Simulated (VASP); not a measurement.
## ZrO2: single point with PBE

ZrO2:

```
CELL_PARAMETERS angstrom
0.00000 5.82824 9.07433
2.91753 0.00000 9.07433
2.91753 5.82824 0.00000
ATOMIC_POSITIONS crystal
Zr 0.56415 0.56415 0.93585
Zr 0.31415 0.31415 0.68585
Zr 0.68585 0.68585 0.31415
Zr 0.93585 0.93585 0.56415
O 0.62500 0.12500 0.62500
O 0.62500 0.62500 0.12500
O 0.62500 0.62500 0.62500
O 0.12500 0.62500 0.62500
O 0.19660 0.80340 0.19660
O 0.80340 0.19660 0.80340
O 0.44660 0.05340 0.44660
O 0.05340 0.44660 0.05340
```

```
Program             : VASP 6.6.1
Task                : single point
Functional          : PBE
Potentials or basis : VASP PAW PBE potentials, release 64 (Zr_sv, O)
Cutoff              : 600 eV
k mesh              : 4 × 4 × 4
Occupations         : gaussian, width 0.1 eV
Spin                : no spin polarisation
```

```yaml
Pressure: 0.2 GPa
Largest_force: 0.018 eV/Å
Band_gap_on_the_k_mesh: 4.66 eV
```

Forces on the atoms (eV/Å):
```
Zr   0.000  0.000  0.010
Zr   0.000  0.000  0.010
Zr   0.000  0.000 -0.010
Zr   0.000  0.000 -0.010
O    0.000  0.000  0.000
O    0.000  0.000  0.000
O    0.000  0.000  0.000
O    0.000  0.000  0.000
O    0.000 -0.018  0.000
O    0.000  0.018  0.000
O    0.000 -0.018  0.000
O    0.000  0.018  0.000
```

Levels at points of the mesh, in eV from the valence-band top:
| k point | band 45 | band 46 | band 47 | band 48 | band 49 | band 50 | band 51 | band 52 |
| --- | --- | --- | --- | --- | --- | --- | --- | --- |
| (0.00, 0.00, 0.00) | -0.13 | -0.06 | -0.05 | 0.00 | 4.66 | 4.82 | 4.90 | 5.59 |
| (0.50, 0.00, 0.00) | -0.36 | -0.20 | -0.13 | -0.06 | 5.26 | 5.27 | 5.85 | 5.90 |
| (0.50, 0.50, 0.00) | -0.15 | -0.15 | -0.08 | -0.08 | 5.13 | 5.13 | 5.32 | 5.32 |
| (0.50, 0.00, 0.50) | -0.17 | -0.17 | -0.07 | -0.07 | 5.34 | 5.34 | 5.64 | 5.64 |
| (0.00, 0.50, 0.50) | -0.25 | -0.25 | -0.04 | -0.04 | 5.39 | 5.39 | 5.46 | 5.46 |

It took 19 min on 1 thread of Intel Xeon 8259CL (shared host), peak memory 0.86 GiB.

A k mesh can miss the band edges.
